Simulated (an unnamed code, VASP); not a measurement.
# Two plane-wave programs on BP

```
B P
1.0
     0.00000    2.24530    2.24530
     2.24530    0.00000    2.24530
     2.24530    2.24530    0.00000
B P
1 1
Direct
  0.00000 0.00000 0.00000
  0.75000 0.75000 0.75000
```

Alike in both runs: functional LDA; k mesh 10 × 10 × 10; occupations gaussian, width 0.02 eV; no spin polarisation.

The unnamed code relaxed the structure, and its values are those at the end. VASP's run is a single point on that final structure, the one shown.

|  | VASP | unnamed code |
| --- | --- | --- |
| version | VASP 6.6.1 | unnamed code |
| potentials or method | VASP PAW LDA potentials, release 64 (B, P), cutoff 500 eV | scalar-relativistic, plane waves, PAW |
| valence electrons in the cell | 8 | 8 |

```tsv
	VASP	unnamed code	unnamed code less VASP
gap on the k mesh at the Fermi level (eV)	1.15	1.15	-0.001
least direct gap on the mesh (eV)	3.43	3.43	-0.003
pressure (GPa)	-0.1	0.0	+0.12
```

LDA's correlation is that of Perdew and Zunger in VASP and of Perdew and Wang (1992) in the unnamed code.

Time and hardware:

- unnamed code: 4 s of wall time on 2 threads of an Arm Neoverse V2, started by `dft run input.yaml --threads 2 --pin off --max-ram 5120MiB --backend cpu --events-out ev --progress --plain --runs-dir out`.

Each time is that of a single run on a shared host, so it is rough. The unnamed code's time covers its whole relaxation, of 7 steps. The unnamed code was a development build. These times show the scale of the cost.
